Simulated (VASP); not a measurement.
# In2O3 (P1) in VASP: notebook

The runs below take In2O3 through single point, with PBE.

Everything below comes from runs of VASP 6.6.1. Logs are shortened: lines on timing, memory, paths and dates and some standing lists are left out, and cuts for length are marked.

## Step 1: The cell of the first run

The typed cell holds 10 atoms: a = 5.559 Å, b = 5.559 Å, c = 5.857 Å, α = 118.33°, β = 118.33°, γ = 60.00°.

## Step 2: Single point, PBE

The input, INCAR:

```
ALGO     = Normal         # electronic algorithm
EDIFF    = 1E-6           # SCF threshold, eV
ENCUT    = 520            # plane-wave cutoff, eV
GGA      = PE             # functional
ISIF     = 2              # what is computed and relaxed
ISMEAR   = 1              # smearing method
LASPH    = True           # aspherical terms in the spheres
LCHARG   = False          # write CHGCAR
LREAL    = False          # projectors in reciprocal space
LWAVE    = False          # write WAVECAR
NBANDS   = 55             # bands
NELM     = 80             # most SCF steps
PREC     = Accurate       # precision mode
SIGMA    = 0.133          # smearing width, eV
```

The input, KPOINTS:

```
k-points
0
Gamma
  3 3 3
```

The input, POSCAR:

```
In2O3
1.0
    2.7793697000      4.8140095300     -0.0000001600
   -2.7793697000      4.8140095300     -0.0000001600
    0.0000000000     -3.2093395200      4.8999081100
In O
4 6
Direct
    0.3607109368      0.3545167266      0.0704658346
    0.1400231637      0.1441773429      0.4276266000
    0.6433780608      0.6422591021      0.9300868717
    0.8557247530      0.8602639116      0.5739728606
    0.5491754142      0.9462024812      0.7429505120
    0.2497074298      0.5430814994      0.7561678798
    0.9595599854      0.2474881081      0.7526604806
    0.4492236977      0.0450932217      0.2428500805
    0.7503309542      0.4463242580      0.2393955489
    0.0491644111      0.7464171011      0.2439050081
```

Potentials or basis: VASP PAW PBE potentials, release 64 (In_d, O).

On the command line:

```
$ cat potpaw_PBE.64/In_d/POTCAR potpaw_PBE.64/O/POTCAR > POTCAR
$ mpirun -np 1 vasp_std > vasp.out
```

OUTCAR:

```text
EDIFF = 1E-6
   ENCUT = 520
   GGA = PE
   ISIF = 2
   ISMEAR = 1
   LASPH = True
   LREAL = False
   NELM = 80
   PREC = Accurate

 ion  position               nearest neighbor table
   1  0.361  0.355  0.070-   9 2.13   8 2.13  10 2.14   6 2.23   7 2.26   5 2.31   2 3.15   3 3.27
                             3 3.28   3 3.30   2 3.63   2 3.67   2 3.67   4 4.00
   2  0.140  0.144  0.428-   9 2.14  10 2.16   8 2.16   7 2.27   6 2.28   5 2.29   1 3.15   4 3.28
                             4 3.29   4 3.29   1 3.63   1 3.67   1 3.67   3 4.02
   3  0.643  0.642  0.930-   5 2.16   6 2.17   7 2.17   9 2.24   8 2.26  10 2.27   4 3.16   1 3.27
                             1 3.28   1 3.30   4 3.64   4 3.66   4 3.66   2 4.02
   4  0.856  0.860  0.574-   5 2.11   7 2.14   6 2.18   8 2.31  10 2.33   9 2.34   3 3.16   2 3.28
                             2 3.29   2 3.29   3 3.64   3 3.66   3 3.66   1 4.00
   5  0.549  0.946  0.743-   4 2.11   3 2.16   2 2.29   1 2.31
   6  0.250  0.543  0.756-   3 2.17   4 2.18   1 2.23   2 2.28
   7  0.960  0.247  0.753-   4 2.14   3 2.17   1 2.26   2 2.27
   8  0.449  0.045  0.243-   1 2.13   2 2.16   3 2.26   4 2.31
   9  0.750  0.446  0.239-   1 2.13   2 2.14   3 2.24   4 2.34
  10  0.049  0.746  0.244-   1 2.14   2 2.16   3 2.27   4 2.33

  LATTYP: Found a trigonal (rhomboedric) cell.
 ALAT       =     5.8573850555
 COS(alpha) =     0.5496863795

  Lattice vectors:

 A1 = (  -2.7793697000,   1.6046700100,   4.8999079500)
 A2 = (   0.0000000000,  -3.2093395200,   4.8999081100)
 A3 = (   2.7793697000,   1.6046700100,   4.8999079500)

Analysis of symmetry for initial positions (statically):
=====================================================================
 Subroutine PRICEL returns:
 Original cell was already a primitive cell.

 Routine SETGRP: Setting up the symmetry group for a
 trigonal (rhombohedral) supercell.

 Subroutine GETGRP returns: Found  1 space group operations
 (whereof  1 operations were pure point group operations)
 out of a pool of 12 trial point group operations.

The static configuration has the point symmetry C_1 .

Analysis of symmetry for dynamics (positions and initial velocities):
=====================================================================
 Subroutine PRICEL returns:
 Original cell was already a primitive cell.

 Routine SETGRP: Setting up the symmetry group for a
 trigonal (rhombohedral) supercell.

 Subroutine GETGRP returns: Found  1 space group operations
 (whereof  1 operations were pure point group operations)
 out of a pool of 12 trial point group operations.

The dynamic configuration has the point symmetry C_1 .

 Subroutine INISYM returns: Found  1 space group operations
 (whereof  1 operations are pure point group operations),
 and found     1 'primitive' translations

----------------------------------------------------------------------------------------

                                     Primitive cell

  volume of cell :     131.1207

  direct lattice vectors                    reciprocal lattice vectors
     2.779369700  4.814009530 -0.000000160     0.179896903  0.103863527  0.068028485
    -2.779369700  4.814009530 -0.000000160    -0.179896903  0.103863527  0.068028485
     0.000000000 -3.209339520  4.899908110     0.000000000  0.000000007  0.204085464

  length of vectors
     5.558739397  5.558739397  5.857385051     0.218582713  0.218582713  0.204085464

  position of ions in fractional coordinates (direct lattice)
     0.360710937  0.354516727  0.070465835
     0.140023164  0.144177343  0.427626600
     0.643378061  0.642259102  0.930086872
     0.855724753  0.860263912  0.573972861
     0.549175414  0.946202481  0.742950512
     0.249707430  0.543081499  0.756167880
     0.959559985  0.247488108  0.752660481
     0.449223698  0.045093222  0.242850080
     0.750330954  0.446324258  0.239395549
     0.049164411  0.746417101  0.243905008

  ion indices of the primitive-cell ions
   primitive index   ion index
                 1           1
                 2           2
                 3           3
                 4           4
                 5           5
                 6           6
                 7           7
                 8           8
                 9           9
                10          10

----------------------------------------------------------------------------------------

 KPOINTS: k-points

Automatic generation of k-mesh.
 Grid dimensions read from file:
 generate k-points for:    3    3    3

 Generating k-lattice:

  Cartesian coordinates                     Fractional coordinates (reciprocal lattice)
     0.059965634  0.034621176  0.022676162     0.333333333 -0.000000000  0.000000000
    -0.059965634  0.034621176  0.022676162    -0.000000000  0.333333333  0.000000000
     0.000000000  0.000000002  0.068028488     0.000000000  0.000000000  0.333333333

  Length of vectors
     0.072860904  0.072860904  0.068028488

  Shift w.r.t. Gamma in fractional coordinates (k-lattice)
     0.000000000  0.000000000  0.000000000

 Subroutine IBZKPT returns following result:
 ===========================================

 Found     14 irreducible k-points:

 Following reciprocal coordinates:
            Coordinates               Weight
  0.000000  0.000000  0.000000      1.000000
  0.333333 -0.000000  0.000000      2.000000
 -0.000000  0.333333  0.000000      2.000000
 -0.333333 -0.333333  0.333333      2.000000
  0.333333  0.333333  0.000000      2.000000
 -0.000000  0.333333 -0.333333      2.000000
 -0.333333  0.000000  0.333333      2.000000
 -0.333333  0.333333  0.000000      2.000000
 -0.333333  0.333333 -0.333333      2.000000
 -0.333333  0.333333  0.333333      2.000000
  0.000000  0.000000  0.333333      2.000000
  0.333333 -0.000000  0.333333      2.000000
 -0.000000  0.333333  0.333333      2.000000
 -0.333333 -0.333333 -0.333333      2.000000
   k-points           NKPTS =     14   k-points in BZ     NKDIM =     14   number of bands    NBANDS=     55
   number of dos      NEDOS =    301   number of ions     NIONS =     10
   total plane-waves  NPLWV =  84672
   dimension x,y,z NGX =    42 NGY =   42 NGZ =   48
   dimension x,y,z NGXF=    84 NGYF=   84 NGZF=   96
   ions per type =               4   6
   NGX,Y,Z   is equivalent  to a cutoff of  12.56, 12.56, 13.62 a.u.
   NGXF,Y,Z  is equivalent  to a cutoff of  25.12, 25.12, 27.25 a.u.
 SYSTEM =  unknown system
   PREC   = accura    normal or accurate (medium, high low for compatibility)
   ISTART =      0    job   : 0-new  1-cont  2-samecut
   ICHARG =      2    charge: 1-file 2-atom 10-const
   ISPIN  =      1    spin polarized calculation?
   LNONCOLLINEAR =      F non collinear calculations
   LSORBIT =      F    spin-orbit coupling
   LASPH  =      T    aspherical Exc in radial PAW
   ENCUT  =  520.0 eV  38.22 Ry    6.18 a.u.  10.34 10.34 10.89*2*pi/ulx,y,z
   NELM   =     80;   NELMIN=  2; NELMDL= -5     # of ELM steps
   EDIFF  = 0.1E-05   stopping-criterion for ELM
   LREAL  =      F    real-space projection
[... 7 lines left out ...]
   TEBEG  =    0.0;   TEEND  =   0.0 temperature during run
   PSTRESS=    0.0 pullay stress
   NELECT =      88.0000    total number of electrons
   NUPDOWN=      -1.0000    fix difference up-down
   EMIN   =  10.00;   EMAX   =-10.00  energy-range for DOS
   EFERMI =   0.00;   METHOD = LEGACY
   ISMEAR =     1;   SIGMA  =   0.13  broadening in eV -4-tet -1-fermi 0-gaus
   EFERMI_NEDOS =   21; number of points for ismear=-14 and -15
   IALGO  =     38    algorithm
   IMIX   =      4    mixing-type and parameters
     AMIX     =   0.40;   BMIX     =  1.00
     AMIX_MAG =   1.60;   BMIX_MAG =  1.00
  volume/ion in A,a.u.               =      13.11        88.48
  Fermi-wavevector in a.u.,A,eV,Ry     =   1.433327  2.708596 27.952172  2.054427
  Thomas-Fermi vector in A             =   2.552857
   LORBIT       =      0    0 simple, 1 ext, 2 COOP (PROOUT), +10 PAW based schemes
   GGA     = PE    functional components
   LHFCALC =     F    Hartree Fock is set to
   AEXX    =    0.0000 exact exchange contribution
   IVDW    =     0    specifies the selected vdW correction
   LEPSILON=     F    determine dielectric tensor
   LRPA    =     F    only Hartree local field effects (RPA)
 non-spin polarized calculation
 Methfessel and Paxton  Order N= 1 SIGMA  =   0.13
  energy-cutoff  :      520.00
  volume of cell :      131.12
 maximum number of plane-waves:      3573
 NGX is ok and might be reduce to    42
   NGX = 21   NGY = 21   NGZ = 21

 number of electron      87.9999994 magnetization

 Free energy of the ion-electron system (eV)
  ---------------------------------------------------
  ext. energy  EPLUGINS =         0.00000000
  ---------------------------------------------------
  free energy    TOTEN  =       -55.39098664 eV

  energy without entropy =      -55.40646141  energy(sigma->0) =      -55.39614489

 E-fermi :   5.2357     XC(G=0): -11.0273

 val. band max:        5.1798747930   @ k =  -0.3333  -0.3333   0.3333
 cond. band min:       6.1991080060   @ k =   0.0000   0.0000   0.0000
 fundamental gap:      1.0192332130
 Fermi energy:         5.2356984416

 k-point     1 :       0.0000    0.0000    0.0000
  band No.  band energies     occupation
      1     -12.2329      2.00000
      2     -11.4381      2.00000
      3     -11.3927      2.00000
      4     -11.2251      2.00000
      5     -11.2047      2.00000
      6     -11.1091      2.00000
[... 47 lines left out ...]
     54      14.8756      0.00000
     55      15.3837      0.00000

 k-point     2 :       0.3333   -0.0000    0.0000
  band No.  band energies     occupation
      1     -11.9698      2.00000
      2     -11.4666      2.00000
      3     -11.3891      2.00000
      4     -11.3336      2.00000
      5     -11.2816      2.00000
      6     -11.1874      2.00000
[... 47 lines left out ...]
     54      15.3719      0.00000
     55      15.5835      0.00000
[... 636 lines left out ...]
     54      15.6067      0.00000
     55      16.2789      0.00000

 k-point    14 :      -0.3333   -0.3333   -0.3333
  band No.  band energies     occupation
      1     -11.7209      2.00000
      2     -11.6743      2.00000
      3     -11.4117      2.00000
      4     -11.3447      2.00000
      5     -11.2718      2.00000
      6     -11.1868      2.00000
[... 47 lines left out ...]
     54      15.5214      0.00000
     55      16.3070      0.00000

------------------------ aborting loop because EDIFF is reached ----------------------------------------

  FORCE on cell =-STRESS in cart. coord.  units (eV):
  Direction    XX          YY          ZZ          XY          YZ          ZX
  --------------------------------------------------------------------------------------
  -------------------------------------------------------------------------------------
  Total        1.5034074      2.0919989      1.4601214      0.1157922     -0.1803205      0.0364961
  in kB       18.3702926     25.5623537     17.8413767      1.4148776     -2.2033554      0.4459502
  external PRESSURE =      20.5913410 kB  Pullay stress =       0.0000000 kB

 VOLUME and BASIS-vectors are now :
 -----------------------------------------------------------------------------
  energy-cutoff  :      520.00
  volume of cell :      131.12
      direct lattice vectors                 reciprocal lattice vectors
     2.779369700  4.814009530 -0.000000160     0.179896903  0.103863527  0.068028485
    -2.779369700  4.814009530 -0.000000160    -0.179896903  0.103863527  0.068028485
     0.000000000 -3.209339520  4.899908110     0.000000000  0.000000007  0.204085464

 POSITION                                       TOTAL-FORCE (eV/Angst)
 -----------------------------------------------------------------------------------
      0.01722      3.21696      0.34528        -0.063436     -0.142182     -0.000458
     -0.01155     -0.00425      2.09533         0.190641      0.016872     -0.071574
      0.00311      3.20410      4.55734         0.067003      0.092830     -0.201013
     -0.01262      6.41871      2.81241         0.366138      0.148604     -0.227044
     -1.10349      4.81438      3.64039        -0.139906     -0.225903      0.114947
     -0.81539      1.38969      3.70515        -0.191242      0.342897     -0.406774
      1.97911      3.39520      3.68797        -0.127684     -0.168266     -0.226933
      1.12323      1.60026      1.18994         0.141721     -0.051621      0.296269
      0.84495      4.99241      1.17302         0.027134      0.156598      0.378772
     -1.93792      3.04716      1.19511        -0.270369     -0.169829      0.343808
 -----------------------------------------------------------------------------------
    total drift:                               -0.000639      0.000117     -0.000166

  FREE ENERGIE OF THE ION-ELECTRON SYSTEM (eV)
  ---------------------------------------------------
  free  energy   TOTEN  =       -55.3909866361 eV

  energy  without entropy=      -55.4064614079  energy(sigma->0) =      -55.39614489
```

Wall time 94 s (1 thread of Intel Xeon Platinum 8488C (Sapphire Rapids), shared host); peak memory 0.29 GiB.

What came out:

* Free energy: -55.3910 eV
* Pressure: 2.1 GPa
* Largest force: 0.565 eV/Å
* Band gap on the k mesh: 1.02 eV (least direct gap 1.08 eV)

Forces on the atoms (eV/Å):
```
In  -0.063 -0.142  0.000
In   0.191  0.017 -0.072
In   0.067  0.093 -0.201
In   0.366  0.149 -0.227
O   -0.140 -0.226  0.115
O   -0.191  0.343 -0.407
O   -0.128 -0.168 -0.227
O    0.142 -0.052  0.296
O    0.027  0.157  0.379
O   -0.270 -0.170  0.344
```

Caveat: the k points lie up to 0.46 Å⁻¹ apart; spin-orbit coupling is left out, which moves the levels of the heavy elements; an odd mesh through Γ misses points on the zone boundary, where band edges can lie.

## Step 3: Single point, PBE

The input, INCAR:

```
SYSTEM = In2O3
PREC     = Accurate       ! precision mode
ENCUT    = 520            ! plane-wave cutoff, eV
EDIFF    = 1E-6           ! SCF threshold, eV
ISMEAR   = 1              ! smearing method
SIGMA    = 0.133          ! smearing width, eV
LREAL    = .FALSE.        ! projectors in reciprocal space
LASPH    = .TRUE.         ! aspherical terms in the spheres
NELM     = 80             ! most SCF steps
ALGO     = Normal         ! electronic algorithm
ISIF     = 2              ! what is computed and relaxed
LWAVE    = .FALSE.        ! write WAVECAR
LCHARG   = .FALSE.        ! write CHGCAR
GGA      = PE             ! functional
NBANDS   = 55             ! bands
```

The input, KPOINTS:

```
Automatic mesh
0
G
  3 3 3
  0 0 0
```

The input, POSCAR:

```
In2O3
1.0
    2.7793697000      4.8140095300     -0.0000001600
   -2.7793697000      4.8140095300     -0.0000001600
    0.0000000000     -3.2093395200      4.8999081100
In O
4 6
Direct
    0.3643184711      0.3505261353      0.0681731385
    0.1377706715      0.1453713156      0.4279535449
    0.6445554401      0.6409380731      0.9302474870
    0.8536240388      0.8602701500      0.5743365408
    0.5468879085      0.9416187714      0.7374340818
    0.2450203667      0.5459044125      0.7543815197
    0.9593562393      0.2404425230      0.7460250498
    0.4506452390      0.0435392682      0.2407912664
    0.7550433365      0.4451817157      0.2381165454
    0.0475502781      0.7475845340      0.2427423332
```

Potentials or basis: VASP PAW PBE potentials, release 64 (In_d, O).

On the command line:

```
$ cat potpaw_PBE.64/In_d/POTCAR potpaw_PBE.64/O/POTCAR > POTCAR
$ mpirun -np 1 vasp_std > vasp.out
```

Run time: 90 s. Hardware: 1 thread of Intel Xeon Platinum 8488C (Sapphire Rapids), shared host; peak memory 0.3 GiB.

It converged, with:

| Item | Value |
| --- | --- |
| Free energy | -55.3688 eV |
| Pressure | 2.2 GPa |
| Largest force | 0.638 eV/Å |
| Band gap on the k mesh | 1.02 eV (least direct gap 1.07 eV) |

Forces in eV/Å, atoms in the order of the input:
```
In  -0.358 -0.147  0.073
In   0.423  0.103 -0.204
In   0.135  0.110 -0.306
In   0.434  0.226 -0.409
O   -0.223 -0.245  0.259
O    0.126  0.323 -0.228
O   -0.412  0.016  0.118
O    0.026 -0.153  0.345
O   -0.162 -0.067  0.202
O    0.009 -0.166  0.151
```

Stress tensor (GPa, compression positive):
```
 1.75 -0.17  0.40
-0.17  2.77 -0.33
 0.40 -0.33  1.99
```

Levels at points of the mesh, in eV from the valence-band top:
```tsv
k point	band 41	band 42	band 43	band 44	band 45	band 46	band 47	band 48
(0.00, 0.00, 0.00)	-0.25	-0.23	-0.08	-0.06	1.02	5.36	5.92	7.01
```

Caveat: the k points lie up to 0.46 Å⁻¹ apart; spin-orbit coupling is left out, which moves the levels of the heavy elements; an odd mesh through Γ misses points on the zone boundary, where band edges can lie.

## Step 4: Single point, PBE

The input, INCAR:

```
  PREC = Accurate
  ENCUT = 520
  EDIFF = 1E-6
  ISMEAR = 1
  SIGMA = 0.133
  LREAL = False
  LASPH = True
  NELM = 60
  ALGO = Normal
  ISIF = 2
  LWAVE = False
  LCHARG = True
  GGA = PE
  LELF = True
  LVHAR = True
  NBANDS = 55
```

The input, KPOINTS:

```
Automatic mesh
0
Gamma
  3 3 3
```

The input, POSCAR:

```
In2O3
1.0
    2.7793697000      4.8140095300     -0.0000001600
   -2.7793697000      4.8140095300     -0.0000001600
    0.0000000000     -3.2093395200      4.8999081100
In O
4 6
Direct
    0.3660584728      0.3489229330      0.0660912628
    0.1366605083      0.1463468771      0.4286923342
    0.6470149881      0.6400990316      0.9299599306
    0.8519858481      0.8583739872      0.5728012058
    0.5392553797      0.9397875579      0.7374261222
    0.2414208188      0.5495270056      0.7499936823
    0.9526996974      0.2368913614      0.7410420989
    0.4520927197      0.0400701665      0.2382726477
    0.7609992934      0.4462333232      0.2420953958
    0.0469838218      0.7487976179      0.2447760449
```

On the command line:

```
$ cat potpaw_PBE.64/In_d/POTCAR potpaw_PBE.64/O/POTCAR > POTCAR
$ mpirun -np 1 vasp_std > vasp.out
```

Wall time 92 s (1 thread of Intel Xeon Platinum 8488C (Sapphire Rapids), shared host); peak memory 0.31 GiB.

The run converged. Its results:

| Property | Result |
| --- | --- |
| Free energy | -55.3406 eV |
| Pressure | 2.3 GPa |
| Largest force | 0.696 eV/Å |
| Band gap on the k mesh | 1.00 eV (least direct gap 1.06 eV) |

Forces on the atoms (eV/Å):
```
In  -0.494 -0.161  0.183
In   0.625  0.110 -0.243
In   0.155 -0.107 -0.270
In   0.192  0.034 -0.387
O   -0.144  0.305  0.084
O    0.497  0.096  0.082
O   -0.492  0.335  0.361
O   -0.145 -0.200  0.419
O   -0.445 -0.338 -0.127
O    0.251 -0.072 -0.102
```

Stress tensor (GPa, compression positive):
```
 2.06 -0.79  0.80
-0.79  2.41 -0.22
 0.80 -0.22  2.29
```

Levels at points of the mesh, in eV from the valence-band top:
| k point | band 42 | band 43 | band 44 | band 45 | band 46 | band 47 |
| --- | --- | --- | --- | --- | --- | --- |
| (0.00, 0.00, 0.00) | -0.22 | -0.09 | -0.06 | 1.00 | 5.33 | 5.93 |

Caveat: the k points lie up to 0.46 Å⁻¹ apart; spin-orbit coupling is left out, which moves the levels of the heavy elements; an odd mesh through Γ misses points on the zone boundary, where band edges can lie.

## Step 5: Overview

| cell | gap on the mesh (eV) | pressure (GPa) | largest force (eV/Å) |
| --- | --- | --- | --- |
| as given, atomic positions A | 1.02 | 2.1 | 0.57 |
| as given, atomic positions B | 1.02 | 2.2 | 0.64 |
| as given, atomic positions C | 1.00 | 2.3 | 0.70 |

Alike in all rows: task single point; level PBE; potentials or basis VASP PAW PBE potentials, release 64 (In_d, O); no spin polarisation; k mesh 3 × 3 × 3; cutoff (eV) 520; smearing methfessel-paxton 0.133 eV.

Caveats: all runs use coarse meshes; spin-orbit coupling is left out, which moves the levels of the heavy elements; an odd mesh through Γ misses points on the zone boundary, where band edges can lie.

Total energies depend on the potentials used, so only differences within one code and one set of settings carry meaning.
